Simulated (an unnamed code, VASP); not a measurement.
## One calculation of GaN, two programs

POSCAR

```
GaN
1.0
   -3.1799996605      0.0000000000      0.0000000000
   -1.5899998302     -2.7539604900      0.0000000000
   -0.3973409576     -0.2294049088     10.3320000000
Ga N
4 4
Direct
    0.2578427083      0.2578427083      0.9062500000
    0.2994927083      0.2994927083      0.4062500000
    0.6536510417      0.6536510417      0.1562500000
    0.6120010417      0.6120010417      0.6562500000
    0.3255239583      0.3255239583      0.0937500000
    0.2838739583      0.2838739583      0.5937500000
    0.6380322917      0.6380322917      0.3437500000
    0.5963822917      0.5963822917      0.8437500000
```

The input INCAR.step1:

```
SYSTEM = GaN
ALGO     = Normal         ! electronic algorithm
EDIFF    = 1E-4           ! SCF threshold, eV
ENCUT    = 520            ! plane-wave cutoff, eV
GGA      = PE             ! functional
ISMEAR   = 0              ! smearing method
LASPH    = .True.         ! aspherical terms in the spheres
LCHARG   = .False.        ! write CHGCAR
LREAL    = .False.        ! projectors in reciprocal space
LWAVE    = .True.         ! write WAVECAR
NBANDS   = 46             ! bands
NELM     = 80             ! most SCF steps
PREC     = Accurate       ! precision mode
SIGMA    = 0.05           ! smearing width, eV
```

INCAR.step2

```
SYSTEM = GaN
ALGO     = Normal         ! electronic algorithm
EDIFF    = 1E-7           ! SCF threshold, eV
ENCUT    = 520            ! plane-wave cutoff, eV
ISIF     = 2              ! what is computed and relaxed
ISMEAR   = 0              ! smearing method
ISTART   = 1            
LASPH    = .True.         ! aspherical terms in the spheres
LCHARG   = .True.         ! write CHGCAR
LELF     = .True.         ! ELF
LMIXTAU  = .True.       
LREAL    = .False.        ! projectors in reciprocal space
LVHAR    = .True.       
LWAVE    = .False.        ! write WAVECAR
METAGGA  = R2SCAN         ! meta-GGA
NBANDS   = 46             ! bands
NELM     = 80             ! most SCF steps
PREC     = Accurate       ! precision mode
SIGMA    = 0.05           ! smearing width, eV
```

The input KPOINTS:

```
k-points
0
Gamma
  10 10 3
  0 0 0
```

Input for the unnamed code:

```yaml
crystal:
  lattice:
    - [-3.1799996605, 0.0, 0.0]
    - [-1.5899998302, -2.75396049, 0.0]
    - [-0.3973409576, -0.2294049088, 10.332]
  atoms:
    - { symbol: Ga, position: [0.2578427083, 0.2578427083, 0.90625] }
    - { symbol: Ga, position: [0.2994927083, 0.2994927083, 0.40625] }
    - { symbol: Ga, position: [0.6536510417, 0.6536510417, 0.15625] }
    - { symbol: Ga, position: [0.6120010417, 0.6120010417, 0.65625] }
    - { symbol: "N", position: [0.3255239583, 0.3255239583, 0.09375] }
    - { symbol: "N", position: [0.2838739583, 0.2838739583, 0.59375] }
    - { symbol: "N", position: [0.6380322917, 0.6380322917, 0.34375] }
    - { symbol: "N", position: [0.5963822917, 0.5963822917, 0.84375] }
basis:
  ecutwfc: 500
kpoints:
  mp_grid: { grid: [10, 10, 3] }
hamiltonian:
  xc: r2scan
scf:
  occupations: { method: gaussian, width: 0.05 }
output:
  forces: true
  stress: true
  eigenvalues: true
```

Alike in both runs: task single point; functional r2SCAN; k mesh 10 × 10 × 3; occupations gaussian, width 0.05 eV; no spin polarisation.

```csv
,VASP,unnamed code
version,VASP 6.6.1,unnamed code
potentials or method,"VASP PAW PBE potentials, release 64 (Ga_d, N), cutoff 520 eV","scalar-relativistic, plane waves, PAW"
valence electrons in the cell,72,72
```

|  | VASP | unnamed code | unnamed code less VASP |
| --- | --- | --- | --- |
| gap on the k mesh at the Fermi level (eV) | 2.16 | 2.16 | +0.007 |
| least direct gap on the mesh (eV) | 2.16 | 2.16 | +0.007 |
| pressure (GPa) | 1.7 | 0.6 | -1.06 |
| traceless stress, the component that is largest in VASP (GPa) | 3.56 | 3.58 | +0.026 |
| rms of the force components (eV/Å) | 0.233 | 0.236 | +0.0026 |

VASP's potentials were made for PBE, not for r2SCAN. Atom by atom the forces differ by 0.008 eV/Å (rms over components).

Cost of the runs:

|  | unnamed code | VASP |
| --- | --- | --- |
| wall time | 33 s | not given |
| run on | 2 threads | 1 core |
| processor | virtual AMD Turin (Zen 5) | Intel Xeon Platinum 8488C (Sapphire Rapids) |
| launch command | `dft run input.yaml --threads 2 --pin off --max-ram 5120MiB --backend cpu --events-out ev --progress --plain --runs-dir out` | `mpirun -np 1 vasp_std > vasp.out` |

Each run was timed once on a host shared with other jobs, which can slow it. A time includes anything else that the run computed. The unnamed code was a development build. These times show the scale of the cost.
